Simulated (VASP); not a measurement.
Here is a VASP 6.6.1 calculation.

INCAR

```
ALGO = Normal
EDIFF = 1E-6
ENCUT = 520
GGA = PS
ISIF = 2
ISMEAR = -1
ISPIN = 2
LASPH = True
LCHARG = False
LORBIT = 11
LREAL = Auto
LWAVE = False
MAGMOM = 0 0 0 0 0 0 0 0 0 0 0 0 0 0 0 0 0 0 1
NBANDS = 57
NELM = 150
PREC = Accurate
SIGMA = 0.05
```

The input KPOINTS:

```
k-points
0
Gamma
  2 2 1
```

The input POSCAR:

```
SiC18
1.0
    7.3980000000      0.0000000000      0.0000000000
   -3.6990000000      6.4068560000      0.0000000000
    0.0000000000      0.0000000000     13.0000000000
C Si
18 1
Direct
   -0.0014655725     -0.0014364938      0.0770070091
    0.2207107296      0.1104704936      0.0761121664
   -0.0004525772      0.3316454811      0.0791275157
    0.2235860612      0.4456351333      0.0774795417
    0.0005722304      0.6686530392      0.0774670916
    0.2218444378      0.7781154527      0.0733266011
    0.3316271060     -0.0004550068      0.0733634847
    0.5530457127      0.1093142356      0.0733324173
    0.3326232951      0.3326536596      0.0770058389
    0.5534946367      0.4435990110      0.0770076365
    0.3330497446      0.6669074021      0.0733276499
    0.5544802421      0.7766892064      0.0733551589
    0.6642494346     -0.0018943764      0.0733257908
    0.8855359325      0.1075973651      0.0775005890
    0.6625412933      0.3306063623      0.0775037910
    0.8865859966      0.4446197947      0.0791076655
    0.6654039224      0.6657748973      0.0760991207
    0.8875894441      0.7776900990      0.0769916651
    0.9425226302      0.3876908440      0.2307904661
```

Potentials or basis: VASP PAW PBE potentials, release 64 (C, Si).

Launch:

```bash
$ cat potpaw_PBE.64/C/POTCAR potpaw_PBE.64/Si/POTCAR > POTCAR
$ mpirun -np 1 vasp_std > vasp.out
```

Problem. Estimate the site moments.

Solution. C +0.00, +0.01, -0.00 (each value once); Si +0.25 μB.

Problem. Estimate the net moment.

Solution. 0.94 μB per cell.

Forces in eV/Å, atoms in the order of the input:
```
C    0.000  0.001 -0.003
C   -0.008 -0.004  0.001
C    0.015  0.000  0.000
C   -0.003  0.005 -0.001
C    0.000  0.000 -0.001
C    0.005 -0.002  0.003
C    0.007  0.000  0.002
C    0.001  0.001  0.004
C   -0.004 -0.001 -0.002
C    0.000  0.002  0.000
C    0.000  0.001 -0.005
C   -0.003 -0.005  0.002
C   -0.001 -0.003  0.001
C    0.003  0.002 -0.003
C   -0.003  0.001  0.002
C   -0.005  0.006 -0.003
C   -0.002 -0.005  0.001
C   -0.003  0.000 -0.001
Si   0.002 -0.001  0.002
```

Caveat: the k points lie up to 0.49 Å⁻¹ apart; a moment this small can come from the mesh or the smearing; there is no dipole correction, which matters where the two faces differ; the PAW data sets were made with another functional, which shifts forces and pressure a little.

The PBEsol single point behind this (19 atoms in its input) took 14 min of wall time on one MPI rank of Intel Xeon 8259CL. The host was shared with other jobs.
